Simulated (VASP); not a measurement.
Write the native input for VASP 6.6.1 that does the following.

```yaml
Task: single point
Functional: PBE
Potentials_or_basis: VASP PAW PBE potentials, release 64 (Cu, Te, As)
Cutoff: 600 eV
k_mesh: 4 × 4 × 3
Occupations: gaussian, width 0.2 eV
Spin: no spin polarisation
Dipole_correction: no
Further_INCAR_settings: ALGO = Normal; EDIFF = 1e-06; NBANDS = 37
```

The structure of Cu3Te3As lies in POSCAR:

```
Cu3Te3As
1.0
    5.4771764857      0.0000000000      0.0000000000
   -2.7385882429      4.7433739777      0.0000000000
    0.0000000000      0.0000000000      5.4836857505
Cu Te As
3 3 1
Direct
    0.5000000000      0.0000000000      0.5000000000
    0.0000000000      0.5000000000      0.5000000000
    0.5000000000      0.5000000000      0.5000000000
    0.3333333333      0.6666666667      0.0000000000
    0.6666666667      0.3333333333      0.0000000000
    0.0000000000      0.0000000000      0.0000000000
    0.0000000000      0.0000000000      0.5000000000
```

The cell was generated, and may not be a known phase.

The input as run:

INCAR

```
PREC = Accurate
ENCUT = 600
EDIFF = 1E-6
ISMEAR = 0
SIGMA = 0.2
LREAL = F
LASPH = T
NELM = 120
ALGO = Normal
ISIF = 2
LWAVE = F
LCHARG = F
GGA = PE
NBANDS = 37
GGA_COMPAT = F
```

KPOINTS

```
regular mesh
0
Gamma
  4 4 3
```

Potentials or basis: VASP PAW PBE potentials, release 64 (Cu, Te, As).

Command:

```bash
$ cat potpaw_PBE.64/Cu/POTCAR potpaw_PBE.64/Te/POTCAR potpaw_PBE.64/As/POTCAR > POTCAR
$ mpirun -np 1 vasp_std > vasp.out
```

It gave:

The pressure is 0.1 GPa and the band gap on the k mesh is zero (bands 28 and 29 overlap by 0.34 eV).

Caveat: the k points lie up to 0.38 Å⁻¹ apart; semilocal functionals underestimate gaps, and a narrow one can read as zero; spin-orbit coupling is left out, which moves the levels of the heavy elements.

Run time: 110 s on 1 thread of Intel Xeon 8481C, with other jobs on the host, peak memory 0.34 GiB.
